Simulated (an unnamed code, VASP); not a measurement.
## AgCl: VASP beside the unnamed code

```xyz
2
Lattice="-0.0832 2.7731 2.7731 2.6900 0.0000 2.6900 2.7731 2.7731 -0.0832" Properties=species:S:1:pos:R:3 pbc="T T T"
Ag    2.6900    2.7731    2.6900
Cl    0.0000    0.0000    0.0000
```

Change from the starting cell: strain -0.0600 x Voigt [0, 0, 0, 0, 1, 0], atoms carried along.

Alike in both runs: task single point; functional r2SCAN; k mesh 8 × 8 × 8; occupations gaussian, width 0.05 eV; no spin polarisation.

|  | VASP | unnamed code |
| --- | --- | --- |
| version | VASP 6.6.1 | unnamed code |
| potentials or method | VASP PAW PBE potentials, release 64 (Ag, Cl) | scalar-relativistic, plane waves, PAW |
| plane-wave cutoff (eV) | 520 | 500 |
| valence electrons in the cell | 18 | 26 |

|  | VASP | unnamed code | unnamed code less VASP |
| --- | --- | --- | --- |
| gap on the k mesh at the Fermi level (eV) | 1.36 | 1.42 | +0.053 |
| least direct gap on the mesh (eV) | 3.64 | 3.69 | +0.042 |
| pressure (GPa) | -0.1 | -0.1 | +0.08 |
| traceless stress, the component that is largest in VASP (GPa) | 0.34 | 0.35 | +0.013 |

VASP's potentials were made for PBE, not for r2SCAN. The functional is the same, so the differences come from potentials, cutoffs and numerics. VASP's potentials hold 18 valence electrons a cell and the unnamed code's 26, so a difference there can come from the potentials and not from the codes.

Run times:

|  | VASP | unnamed code |
| --- | --- | --- |
| wall time | not given | 11 s |
| run on | 1 core | 1 thread |
| processor | Intel Xeon 8259CL | Arm Neoverse V1 |
| launch command | `mpirun -np 1 vasp_std > vasp.out` | `dft run input.yaml --threads 1 --pin off --max-ram 2560MiB --backend cpu --events-out ev --progress --plain --runs-dir out` |

Each time is that of a single run on a shared host, so it is rough. A run may also have computed things that aren't shown. The unnamed code was a development build. These times show the scale of the cost.
